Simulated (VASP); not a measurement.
Wanted: the native input for a VASP 6.6.1 run.

- Task: single point
- Functional: PBE
- Potentials or basis: VASP PAW PBE potentials, release 64 (Si, Ge_d)
- Cutoff: 500 eV
- k mesh: 4 × 4 × 4
- Occupations: gaussian, width 0.01 eV
- Spin: no spin polarisation
- Dipole correction: no
- Further INCAR settings: ALGO = Normal; EDIFF = 1e-06; NBANDS = 26

The structure of SiGe lies in POSCAR:

```
SiGe
1.0
    1.9627184943      1.1331760510      6.4105976066
   -1.9627184943      1.1331760510      6.4105976066
    0.0000000000     -2.2663521021      6.4105976066
Si Ge
2 2
Direct
    0.1861189418      0.1861189418      0.1861189418
    0.8138810582      0.8138810582      0.8138810582
    0.6889769731      0.6889769731      0.6889769731
    0.3110230269      0.3110230269      0.3110230269
```

One way to write it, as run:

INCAR

```
SYSTEM = SiGe
PREC     = Accurate       ! precision mode
ENCUT    = 500            ! plane-wave cutoff, eV
EDIFF    = 1E-6           ! SCF threshold, eV
ISMEAR   = 0              ! smearing method
SIGMA    = 0.01           ! smearing width, eV
LREAL    = .FALSE.        ! projectors in reciprocal space
LASPH    = .TRUE.         ! aspherical terms in the spheres
NELM     = 120            ! most SCF steps
ALGO     = Normal         ! electronic algorithm
ISIF     = 2              ! what is computed and relaxed
LWAVE    = .FALSE.        ! write WAVECAR
LCHARG   = .FALSE.        ! write CHGCAR
GGA      = PE             ! functional
NBANDS   = 26             ! bands
GGA_COMPAT= .FALSE.
```

KPOINTS

```
Automatic mesh
0
G
  4 4 4
  0 0 0
```

Potentials or basis: VASP PAW PBE potentials, release 64 (Si, Ge_d).

Launch:

```console
$ cat potpaw_PBE.64/Si/POTCAR potpaw_PBE.64/Ge_d/POTCAR > POTCAR
$ mpirun -np 1 vasp_std > vasp.out
```

Results of the run:

```yaml
Pressure: 2.3 GPa
Largest_force: 0.077 eV/Å
Band_gap_on_the_k_mesh: 0.51 eV
```

Caveat: the k points lie up to 0.47 Å⁻¹ apart; semilocal functionals underestimate gaps, and a narrow one can read as zero.

Wall time 45 s on 1 thread of Intel(R) Xeon(R) Platinum 8375C CPU @ 2.90GHz (Ice Lake), on a shared host, peak memory 0.34 GiB.
